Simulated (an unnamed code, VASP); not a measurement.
**WSe2: VASP beside the unnamed code**

```
W Se
1.0
     3.60688    0.00000    0.00000
    -1.80344    2.55572    0.00000
     0.00000    0.00000    7.00562
W Se
1 2
Direct
  0.00000 0.00000 0.00000
  0.33333 0.66667 0.24055
  0.33333 0.66667 0.75945
```

Change from the starting cell: strain +e along x and -e along y +0.1000, strain +e along z and -e/2 along x and y +0.0000.

Alike in both runs: task single point; functional PBE; dispersion D3(BJ); k mesh 9 × 9 × 4; occupations gaussian, width 0.05 eV; no spin polarisation.

|  | VASP | unnamed code |
| --- | --- | --- |
| version | VASP 6.6.1 | unnamed code |
| potentials or method | VASP PAW PBE potentials, release 64 (W_sv, Se) | scalar-relativistic, plane waves, PAW |
| plane-wave cutoff (eV) | 520 | 420 |
| valence electrons in the cell | 26 | 46 |

The unnamed code gave:

- gap on the k mesh at the Fermi level (eV): 1.16
- least direct gap on the mesh (eV): 1.37
- pressure (GPa): 4.1
- traceless stress, the component that is largest in VASP (GPa): 14.90
- rms of the force components (eV/Å): 0.856

Task: What did VASP give for the same quantities?

Result: gap on the k mesh at the Fermi level (eV): 1.16; least direct gap on the mesh (eV): 1.37; pressure (GPa): 4.4; traceless stress, the component that is largest in VASP (GPa): 14.88; rms of the force components (eV/Å): 0.867.

Atom by atom the forces differ by 0.025 eV/Å (rms over components). VASP's potentials hold 26 valence electrons a cell and the unnamed code's 46, so a difference there can come from the potentials and not from the codes.

Neither program's run includes spin-orbit coupling.

How long it took:

|  | VASP | unnamed code |
| --- | --- | --- |
| wall time | not given | 22 s |
| run on | 1 core | 1 thread |
| processor | AMD EPYC 9R45 (Zen 5) | Arm Neoverse N1 |
| launch command | `mpirun -np 1 vasp_std > vasp.out` | `dft run input.yaml --threads 1 --pin off --max-ram 2048MiB --backend cpu --events-out ev --progress --plain --runs-dir out` |

Each time is that of a single run on a shared host, so it is rough. A time includes anything else that the run computed. The unnamed code was a development build. These times show the scale of the cost.
